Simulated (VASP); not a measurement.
TiO, 8 atoms in the cell. The typed cell holds 8 atoms: a = 5.324 Å, b = 5.324 Å, c = 2.662 Å, α = 90.00°, β = 90.00°, γ = 90.00°. 

| Property | Result |
| --- | --- |
| Program | VASP 6.6.1 |
| Task | single point |
| Functional | PBE |
| Potentials or basis | VASP PAW PBE potentials, release 64 (Ti_sv, O) |
| Cutoff | 600 eV |
| k mesh | 1 × 1 × 1 |
| Occupations | fermi-dirac, width 0.1 eV |
| Spin | collinear spin, antiferromagnetic start |
| Starting moments | [1.0, -1.0, -1.0, 1.0, 0.0, 0.0, 0.0, 0.0] μB |
| Dipole correction | no |
| Further INCAR settings | ALGO = Normal; EDIFF = 1e-06; NBANDS = 50 |

Potentials or basis: VASP PAW PBE potentials, release 64 (Ti_sv, O).

Run with:

```console
$ cat potpaw_PBE.64/Ti_sv/POTCAR potpaw_PBE.64/O/POTCAR > POTCAR
$ mpirun -np 1 vasp_gam > vasp.out
```

Hardware: 1 thread of Intel(R) Xeon(R) Platinum 8559C (Emerald Rapids), with other jobs on the host.

Question: Estimate the wall time of this run.

Answer: Wall time 61 s on 1 thread of Intel(R) Xeon(R) Platinum 8559C (Emerald Rapids), with other jobs on the host, peak memory 0.25 GiB. Counts: scf iterations 38, k points 1.
